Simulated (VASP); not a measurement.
A run of VASP 6.6.1:

Contents of INCAR:

```
  PREC = Accurate
  ENCUT = 600
  EDIFF = 1E-6
  ISMEAR = 0
  SIGMA = 0.01
  LREAL = False
  LASPH = True
  NELM = 120
  ALGO = Normal
  ISIF = 2
  LWAVE = False
  LCHARG = False
  GGA = CA
  NBANDS = 26
  GGA_COMPAT = False
```

The input KPOINTS:

```
regular mesh
0
Gamma
  6 6 6
```

POSCAR

```
InGaN2
1.0
    1.6771431268      0.9682990357      5.5235297027
   -1.6771431268      0.9682990357      5.5235297027
    0.0000000000     -1.9365980714      5.5235297027
Ga In N
1 1 2
Direct
    0.9989676314     -0.0010323686     -0.0010323686
    0.4994718088      0.4994718088      0.4994718088
    0.3684123773      0.3684123773      0.3684123773
    0.8831481825      0.8831481825      0.8831481825
```

Potentials or basis: VASP PAW LDA potentials, release 64 (Ga_d, In_d, N).

The run is started by

```bash
$ cat potpaw_LDA.64/Ga_d/POTCAR potpaw_LDA.64/In_d/POTCAR potpaw_LDA.64/N/POTCAR > POTCAR
$ mpirun -np 1 vasp_std > vasp.out
```

Hardware: 1 thread of Intel(R) Xeon(R) Processor (Emerald Rapids) (shared host).

Estimate the wall time of this run.

Wall time 2 min on 1 thread of Intel(R) Xeon(R) Processor (Emerald Rapids), with other jobs on the host, peak memory 0.3 GiB. Counts: scf iterations 14, k points 32.
